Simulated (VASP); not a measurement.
# Si3C4 in VASP: relaxation of the atoms with PBE

Aim: the relaxation of the atoms of Si3C4 with PBE.

All numbers are computed with VASP 6.6.1; they aren't measurements. Logs are shortened: lines on timing, memory, paths and dates and some standing lists are left out, and cuts for length are marked.

## Step 1: The cell of the first run

The cell holds a slab with vacuum, 7 atoms: a = 3.097 Å, b = 3.097 Å, c = 20.970 Å, α = 90.00°, β = 90.00°, γ = 90.00°.

## Step 2: Relaxation of the atoms, PBE, collinear spin

Contents of INCAR:

```
  PREC = Accurate
  ENCUT = 520
  EDIFF = 1E-7
  ISMEAR = 0
  SIGMA = 0.05
  LREAL = F
  LASPH = T
  NELM = 150
  ALGO = Normal
  ISIF = 2
  LWAVE = F
  LCHARG = F
  ISPIN = 2
  MAGMOM = 0 0 0 2 0 0 0
  LORBIT = 11
  LDIPOL = T
  IDIPOL = 3
  DIPOL = 0.5 0.5 0.336
  GGA = PE
  IBRION = 2
  NSW = 36
  EDIFFG = -0.025
  KPAR = 4
```

Contents of KPOINTS:

```
regular mesh
0
Gamma
  9 9 1
```

Contents of POSCAR:

```
Si3C4
1.0
    3.0967390168      0.0000000000      0.0000000000
    0.0000000000      3.0967390168      0.0000000000
    0.0000000000      0.0000000000     20.9699133985
C Si
4 3
Selective dynamics
Direct
    0.0000000000      0.5000000000      0.1907494764  F F F
    0.5000000000      0.0000000000      0.2951717082  F F F
    0.0000000000      0.5000000000      0.3986724483  F F F
    1.0000000000      1.0000000000      0.4294372940  F F T
    0.5000000000      0.5000000000      0.2429605923  F F F
    0.0000000000      0.0000000000      0.3461922397  F F F
    0.5000000000      0.5000000000      0.4515952555  F F F
```

Potentials or basis: VASP PAW PBE potentials, release 64 (C, Si).

On the command line:

```bash
> cat potpaw_PBE.64/C/POTCAR potpaw_PBE.64/Si/POTCAR > POTCAR
> mpirun -np 4 vasp_std > vasp.out
```

OUTCAR:

```text
PREC = Accurate
   ENCUT = 520
   EDIFF = 1E-7
   ISMEAR = 0
   LREAL = F
   LASPH = T
   NELM = 150
   ISIF = 2
   ISPIN = 2
   LORBIT = 11
   GGA = PE
   IBRION = 2
   NSW = 36
   EDIFFG = -0.025

 ion  position               nearest neighbor table
   1  0.000  0.500  0.191-   5 1.90   5 1.90
   2  0.500  0.000  0.295-   6 1.88   6 1.88   5 1.90   5 1.90
   3  0.000  0.500  0.399-   4 1.68   4 1.68   6 1.90   6 1.90   7 1.91   7 1.91
   4  0.000  0.000  0.429-   3 1.68   3 1.68   6 1.75   7 2.24   7 2.24   7 2.24   7 2.24
   5  0.500  0.500  0.243-   1 1.90   2 1.90   2 1.90   1 1.90   6 3.08   6 3.08   6 3.08   6 3.08

   6  0.000  0.000  0.346-   4 1.75   2 1.88   2 1.88   3 1.90   3 1.90   5 3.08   5 3.08   5 3.08
                             5 3.08   7 3.11   7 3.11   7 3.11   7 3.11
   7  0.500  0.500  0.452-   3 1.91   3 1.91   4 2.24   4 2.24   4 2.24   4 2.24   6 3.11   6 3.11
                             6 3.11   6 3.11

  LATTYP: Found a simple tetragonal cell.
 ALAT       =     3.0967390168
 C/A-ratio  =     6.7716114547

  Lattice vectors:

 A1 = (   3.0967390168,   0.0000000000,   0.0000000000)
 A2 = (   0.0000000000,   3.0967390168,   0.0000000000)
 A3 = (   0.0000000000,   0.0000000000,  20.9699133985)

Analysis of symmetry for initial positions (statically):
=====================================================================
 Subroutine PRICEL returns:
 Original cell was already a primitive cell.

 Routine SETGRP: Setting up the symmetry group for a
 simple tetragonal supercell.

 Subroutine GETGRP returns: Found  4 space group operations
 (whereof  4 operations were pure point group operations)
 out of a pool of 16 trial point group operations.

The static configuration has the point symmetry C_2v.

Analysis of symmetry for dynamics (positions and initial velocities):
=====================================================================
 Subroutine PRICEL returns:
 Original cell was already a primitive cell.

 Routine SETGRP: Setting up the symmetry group for a
 simple tetragonal supercell.

 Subroutine GETGRP returns: Found  4 space group operations
 (whereof  4 operations were pure point group operations)
 out of a pool of 16 trial point group operations.

The dynamic configuration has the point symmetry C_2v.

Analysis of constrained symmetry for selective dynamics:
=====================================================================
 Subroutine PRICEL returns:
 Original cell was already a primitive cell.

 Routine SETGRP: Setting up the symmetry group for a
 simple tetragonal supercell.

 Subroutine GETGRP returns: Found  4 space group operations
 (whereof  4 operations were pure point group operations)
 out of a pool of 16 trial point group operations.

The constrained configuration has the point symmetry C_2v.

Analysis of structural, dynamic, and magnetic symmetry:
=====================================================================
 Subroutine PRICEL returns:
 Original cell was already a primitive cell.

 Routine SETGRP: Setting up the symmetry group for a
 simple tetragonal supercell.

 Subroutine GETGRP returns: Found  4 space group operations
 (whereof  4 operations were pure point group operations)
 out of a pool of 16 trial point group operations.

The overall configuration has the point symmetry C_2v.

 Subroutine INISYM returns: Found  4 space group operations
 (whereof  4 operations are pure point group operations),
 and found     1 'primitive' translations

----------------------------------------------------------------------------------------

                                     Primitive cell

  volume of cell :     201.0971

  direct lattice vectors                    reciprocal lattice vectors
     3.096739017  0.000000000  0.000000000     0.322920335  0.000000000  0.000000000
     0.000000000  3.096739017  0.000000000     0.000000000  0.322920335  0.000000000
     0.000000000  0.000000000 20.969913399     0.000000000  0.000000000  0.047687369

[... 94 lines left out ...]
   EDIFFG = -.3E-01   stopping-criterion for IOM
   NSW    =     36    number of steps for IOM
   IBRION =      2    ionic relax: 0-MD 1-quasi-New 2-CG
   NFREE  =      1    steps in history (QN), initial steepest desc. (CG)
   ISIF   =      2    stress and relaxation
   ISYM   =      2    0-nonsym 1-usesym 2-fastsym
   POTIM  = 0.5000    time-step for ionic-motion
   TEBEG  =    0.0;   TEEND  =   0.0 temperature during run
   PSTRESS=    0.0 pullay stress
   NELECT =      28.0000    total number of electrons
   NUPDOWN=      -1.0000    fix difference up-down
   EMIN   =  10.00;   EMAX   =-10.00  energy-range for DOS
   EFERMI =   0.00;   METHOD = LEGACY
   ISMEAR =     0;   SIGMA  =   0.05  broadening in eV -4-tet -1-fermi 0-gaus
   EFERMI_NEDOS =   21; number of points for ismear=-14 and -15
   IALGO  =     38    algorithm
   IMIX   =      4    mixing-type and parameters
     AMIX     =   0.40;   BMIX     =  1.00
     AMIX_MAG =   1.60;   BMIX_MAG =  1.00
  volume/ion in A,a.u.               =      28.73       193.87
  Fermi-wavevector in a.u.,A,eV,Ry     =   0.848514  1.603459  9.795863  0.719976
  Thomas-Fermi vector in A             =   1.964189
   LORBIT       =     11    0 simple, 1 ext, 2 COOP (PROOUT), +10 PAW based schemes
   GGA     = PE    functional components
   LHFCALC =     F    Hartree Fock is set to
   AEXX    =    0.0000 exact exchange contribution
   IVDW    =     0    specifies the selected vdW correction
   LEPSILON=     F    determine dielectric tensor
   LRPA    =     F    only Hartree local field effects (RPA)
 conjugate gradient relaxation of ions
 spin polarized calculation
 Gauss-broadening in eV      SIGMA  =   0.05
  energy-cutoff  :      520.00
  volume of cell :      201.10
 maximum number of plane-waves:      5438
   NGX = 11   NGY = 11   NGZ = 77

--------------------------------------- Ionic step        1  -------------------------------------------

 number of electron      27.9999998 magnetization      -0.0000931

 number of electron      27.9999998 magnetization       0.0000196

 Free energy of the ion-electron system (eV)
  ---------------------------------------------------
  ext. energy  EPLUGINS =         0.00000000
  ---------------------------------------------------
  free energy    TOTEN  =       -42.36916560 eV

  energy without entropy =      -42.36540559  energy(sigma->0) =      -42.36728559

------------------------ aborting loop because EDIFF is reached ----------------------------------------

  FORCE on cell =-STRESS in cart. coord.  units (eV):
  Direction    XX          YY          ZZ          XY          YZ          ZX
  --------------------------------------------------------------------------------------
  -------------------------------------------------------------------------------------
  Total        1.8660271      5.7309406     10.9510009      0.0000000      0.0000000      0.0000000
  in kB       14.8669775     45.6594463     87.2486162      0.0000000      0.0000000      0.0000000
  external PRESSURE =      49.2583467 kB  Pullay stress =       0.0000000 kB
[... 235 lines left out ...]
  FREE ENERGIE OF THE ION-ELECTRON SYSTEM (eV)
  ---------------------------------------------------
  free  energy   TOTEN  =       -43.0453171833 eV

  energy  without entropy=      -43.0352555134  energy(sigma->0) =      -43.04028635

 dipolmoment           0.000000      0.000000      0.056877 electrons x Angstroem

--------------------------------------- Ionic step        7  -------------------------------------------

 number of electron      27.9999998 magnetization      -0.0000054

 number of electron      27.9999998 magnetization       0.0000631
[... 40 lines left out ...]
 number of electron      27.9999997 magnetization      -0.0003317

 number of electron      27.9999997 magnetization       0.0000022

 dipolmoment           0.000000      0.000000     -0.105828 electrons x Angstroem

 Free energy of the ion-electron system (eV)
  ---------------------------------------------------
  ext. energy  EPLUGINS =         0.00000000
  ---------------------------------------------------
  free energy    TOTEN  =       -44.06598376 eV

  energy without entropy =      -44.05962310  energy(sigma->0) =      -44.06280343

 E-fermi :  -1.1879     XC(G=0):  -4.8904

 val. band max:       -1.1905652218   @ k =  -0.2222   0.4444   0.0000
 cond. band min:      -1.1849878187   @ k =   0.1111   0.1111   0.0000
 fundamental gap:      0.0055774031
 Fermi energy:        -1.1879302565

 spin component 1

 k-point     1 :       0.0000    0.0000    0.0000
  band No.  band energies     occupation
      1     -17.2797      1.00000
      2     -15.5874      1.00000
      3     -12.8571      1.00000
      4     -11.1746      1.00000
      5      -7.0475      1.00000
      6      -5.2183      1.00000
[... 505 lines left out ...]
      6      -8.1842      1.00000
[... 11 lines left out ...]
     18       1.5362      0.00000
     19       2.5782      0.00000

 [... further k-points ...]

 spin component 2

 k-point     1 :       0.0000    0.0000    0.0000
  band No.  band energies     occupation
      1     -17.2797      1.00000
      2     -15.5874      1.00000
      3     -12.8571      1.00000
      4     -11.1746      1.00000
      5      -7.0475      1.00000
      6      -5.2183      1.00000
[... 505 lines left out ...]
      6      -8.1842      1.00000
[... 11 lines left out ...]
     18       1.5362      0.00000
     19       2.5782      0.00000

 [... further k-points ...]

------------------------ aborting loop because EDIFF is reached ----------------------------------------

 vacuum level on the upper side and lower side of the slab       (xc-potential included)        -1.073         0.880

  FORCE on cell =-STRESS in cart. coord.  units (eV):
  Direction    XX          YY          ZZ          XY          YZ          ZX
  --------------------------------------------------------------------------------------
  -------------------------------------------------------------------------------------
  Total       -4.8326327     -4.9239181      1.9690339      0.0000000      0.0000000      0.0000000
  in kB      -38.5024637    -39.2297516     15.6876515      0.0000000      0.0000000      0.0000000
  external PRESSURE =     -20.6815213 kB  Pullay stress =       0.0000000 kB
[... 22 lines left out ...]
  FREE ENERGIE OF THE ION-ELECTRON SYSTEM (eV)
  ---------------------------------------------------
  free  energy   TOTEN  =       -44.0659837572 eV

  energy  without entropy=      -44.0596231045  energy(sigma->0) =      -44.06280343

 reached required accuracy - stopping structural energy minimisation

 vacuum level on the upper side and lower side of the slab         4.123         6.124

 total charge

# of ion       s       p       d       tot
------------------------------------------
    1        0.928   1.300   0.000   2.228
    2        0.851   1.671   0.000   2.522
    3        0.864   1.634   0.000   2.498
    4        0.990   1.125   0.000   2.115
    5        0.713   0.959   0.000   1.672
    6        0.727   0.947   0.000   1.674
    7        0.713   0.803   0.000   1.516
--------------------------------------------------
tot          5.785   8.439   0.000  14.224

 magnetization (x)

# of ion       s       p       d       tot
------------------------------------------
    1        0.000   0.000   0.000   0.000
    2        0.000   0.000   0.000   0.000
    3        0.000  -0.000   0.000  -0.000
    4        0.000   0.000   0.000   0.000
    5        0.000   0.000   0.000   0.000
    6        0.000   0.000   0.000   0.000
    7       -0.000  -0.000   0.000  -0.000
--------------------------------------------------
tot          0.000   0.000   0.000   0.000
```

It took 16 min on 4 MPI ranks of Intel Xeon Platinum 8259CL at 2.50GHz (Skylake/Cascade Lake), shared host; peak memory 0.45 GiB.

Results:

```
Free energy                                           : -44.0660 eV
Energy gained by relaxing                             : 242.4 meV/atom
Ionic steps                                           : 8
Band gap on the k mesh                                : zero (filled and empty bands overlap)
Net moment                                            : 0.00 μB per cell
Valence electrons inside the program's atomic spheres : C 2.23, 2.52, 2.50, 2.12; Si 1.67, 1.52 (each value once)
```

The path:
| step | energy change (eV) | largest force on free atoms (eV/Å) | pressure (GPa) |
| --- | --- | --- | --- |
| 1 | 0.0000 | 4.7471 | 4.93 |
| 2 | -0.6732 | 1.6451 | 2.69 |
| 3 | -0.8295 | 1.0480 | 1.95 |
| 4 | -1.0807 | 1.3267 | 0.59 |
| 5 | -1.6734 | 0.4573 | -1.75 |
| 6 | -0.6762 | 1.6205 | -3.71 |
| 7 | -1.6633 | 0.5445 | -2.41 |
| 8 | -1.6968 | 0.0106 | -2.07 |

Final structure:
```
CELL_PARAMETERS angstrom
3.09674 0.00000 0.00000
0.00000 3.09674 0.00000
0.00000 0.00000 20.96991
ATOMIC_POSITIONS crystal
C 0.00000 0.50000 0.19075
C 0.50000 0.00000 0.29517
C 0.00000 0.50000 0.39867
C 0.00000 0.00000 0.48556
Si 0.50000 0.50000 0.24296
Si 0.00000 0.00000 0.34619
Si 0.50000 0.50000 0.45160
```
